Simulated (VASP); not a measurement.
Write the native input for VASP 6.6.1 that does the following.

```yaml
Task: single point
Functional: PBE
Potentials_or_basis: VASP PAW PBE potentials, release 64 (F, Cd)
Cutoff: 520 eV
k_mesh: 9 × 9 × 1
Occupations: gaussian, width 0.05 eV
Spin: no spin polarisation
Dipole_correction: yes
Further_INCAR_settings: ALGO = Normal; EDIFF = 1e-06; NBANDS = 64
```

The structure of CdF2 lies in POSCAR:

```
CdF2
1.0
    3.8758283823      0.0000000000      0.0000000000
   -1.9379141912      3.3565658398      0.0000000000
    0.0000000000      0.0000000000     26.0761021784
F Cd
8 4
Direct
    0.0000000000      0.0000000000      0.2876196737
    0.3333333333      0.6666666667      0.3482997669
    0.6666666667      0.3333333333      0.4089798602
    0.0000000000      0.0000000000      0.4696599534
    0.3333333333      0.6666666667      0.5303400466
    0.6666666667      0.3333333333      0.5910201398
    0.0000000000      0.0000000000      0.6517002331
    0.3333333333      0.6666666667      0.7123803263
    0.6666666667      0.3333333333      0.3179597203
    0.3333333333      0.6666666667      0.4393199068
    0.0000000000      0.0000000000      0.5606800932
    0.6666666667      0.3333333333      0.6820402797
```

One way to write it, as run:

INCAR

```
SYSTEM = CdF2
PREC = Accurate ; ENCUT = 520
EDIFF = 1E-6 ; ISMEAR = 0
SIGMA = 0.05 ; LREAL = .False.
LASPH = .True. ; NELM = 60
ALGO = Normal ; ISIF = 2
LWAVE = .False. ; LCHARG = .False.
LDIPOL = .True. ; IDIPOL = 3
DIPOL = 0.5 0.5 0.500 ; GGA = PE
NBANDS = 64
```

KPOINTS

```
Automatic mesh
0
Gamma
  9 9 1
  0 0 0
```

Potentials or basis: VASP PAW PBE potentials, release 64 (F, Cd).

Launch:

```bash
$ cat potpaw_PBE.64/F/POTCAR potpaw_PBE.64/Cd/POTCAR > POTCAR
$ mpirun -np 1 vasp_std > vasp.out
```

It gave:

The largest force is 0.071 eV/Å and the band gap on the k mesh is 3.05 eV (least direct gap 3.36 eV).

Wall time 4.8 min on 1 thread of Intel(R) Xeon(R) 6975P-C (Granite Rapids) (shared host), peak memory 0.52 GiB.
